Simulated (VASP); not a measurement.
BW2, 6 atoms in the cell. The structure is tetragonal, space group I4/mcm (No. 140). The conventional cell has a = 5.696 Å, b = 5.696 Å, c = 4.810 Å, α = 90.00°, β = 90.00°, γ = 90.00°. Within 3.2 Å of B (site symmetry 422) lie 2 B at 2.41 Å and 8 W at 2.43 Å. W (site symmetry m2m) has 4 B at 2.43 Å and 11 W at 2.73 to 3.09 Å within 3.2 Å. 

- Program: VASP 6.6.1
- Task: single point
- Functional: PBEsol
- Potentials or basis: VASP PAW PBE potentials, release 64 (B, W_sv)
- Cutoff: 500 eV
- k mesh: 12 × 12 × 12
- Occupations: gaussian, width 0.15 eV
- Spin: no spin polarisation
- Dipole correction: no
- Further INCAR settings: ALGO = Normal; EDIFF = 1e-06; NBANDS = 40

Potentials or basis: VASP PAW PBE potentials, release 64 (B, W_sv).

The run is started by

```bash
$ cat potpaw_PBE.64/B/POTCAR potpaw_PBE.64/W_sv/POTCAR > POTCAR
$ mpirun -np 1 vasp_std > vasp.out
```

Hardware: 1 thread of Oxide Virtual Turin-like Processor, with other jobs on the host.

Q: Estimate the wall time of this run.

A: It took 5 min on 1 thread of Oxide Virtual Turin-like Processor (shared host), peak memory 0.43 GiB. Counts: scf iterations 13, k points 163.
